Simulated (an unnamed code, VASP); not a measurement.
ZnCd2S in VASP and in the unnamed code

The input INCAR:

```
PREC = Accurate
ENCUT = 600
EDIFF = 1E-6
ISMEAR = 0
SIGMA = 0.1
LREAL = F
LASPH = T
NELM = 80
ALGO = Normal
ISIF = 3
LWAVE = F
LCHARG = F
GGA = PE
IBRION = 2
NSW = 90
EDIFFG = -0.04
```

File KPOINTS:

```
Automatic mesh
0
Gamma
  6 6 2
```

Contents of POSCAR:

```
ZnCd2S
1.0
    3.8232818900      0.0000000000      0.0000000000
   -1.9116409400      3.3110592400      0.0000000000
    0.0000000000      0.0000000000      8.0345175500
Zn Cd S
1 2 1
Direct
    0.0000000000      0.0000000000      0.5000000000
    0.0000000000      0.0000000000      0.2266663800
    0.0000000000      0.0000000000      0.7733336200
    0.0000000000      0.0000000000      0.0000000000
```

Input for the unnamed code:

```yaml
crystal:
  lattice:
    - [3.82328189, 0.0, 0.0]
    - [-1.91164094, 3.31105924, 0.0]
    - [0.0, 0.0, 8.03451755]
  atoms:
    - { symbol: Zn, position: [0.0, 0.0, 0.5] }
    - { symbol: Cd, position: [0.0, 0.0, 0.22666638] }
    - { symbol: Cd, position: [0.0, 0.0, 0.77333362] }
    - { symbol: S, position: [0.0, 0.0, 0.0] }
basis:
  ecutwfc: 420
kpoints:
  mp_grid: { grid: [6, 6, 2] }
hamiltonian:
  xc: pbe
scf:
  occupations: { method: gaussian, width: 0.1 }
  lower_state_search: "off"
output:
  forces: true
  stress: true
  eigenvalues: true
relax:
  adjacent_minimum: "off"
  f_tol: 0.04
  max_steps: 70
  cell: { stress_tol: 0.4 }
```

Alike in both runs: task relaxation of cell and atoms; functional PBE; k mesh 6 × 6 × 2; occupations gaussian, width 0.1 eV; no spin polarisation.

|  | VASP | unnamed code |
| --- | --- | --- |
| version | VASP 6.6.1 | unnamed code |
| potentials or method | VASP PAW PBE potentials, release 64 (Zn, Cd, S), cutoff 600 eV | scalar-relativistic, plane waves, PAW |
| valence electrons in the cell | 42 | 58 |

```csv
,VASP,unnamed code,unnamed code less VASP
"gap on the k mesh at the Fermi level, each at its own relaxed structure (eV)",none,none,-
relaxed volume (Å³/atom),21.03,20.96,-0.069
relaxed cell length with the largest relative difference (Å),11.693,11.741,+0.0480
```

A gap of «none» marks a metal or a gap that the smearing closes. VASP's potentials hold 42 valence electrons a cell and the unnamed code's 58, so a difference there can come from the potentials and not from the codes.

The k mesh is coarse, so the values compare programs but aren't converged. Noted on VASP's run: the volume moved by over 15 %.

Time and hardware:

|  | VASP | unnamed code |
| --- | --- | --- |
| wall time | not given | 102 s |
| run on | 1 core | 1 thread |
| processor | Intel Xeon 6975P-C (Granite Rapids) | Intel Xeon Platinum 8259CL (Skylake/Cascade Lake) |
| launch command | `mpirun -np 1 vasp_std > vasp.out` | `dft run input.yaml --threads 1 --pin off --max-ram 2560MiB --backend cpu --events-out ev --progress --plain --runs-dir out` |

Each time is that of a single run on a host shared with other jobs, which can slow it. The unnamed code's time covers its whole relaxation, of 21 steps. The unnamed code was a development build. These times show the scale of the cost.
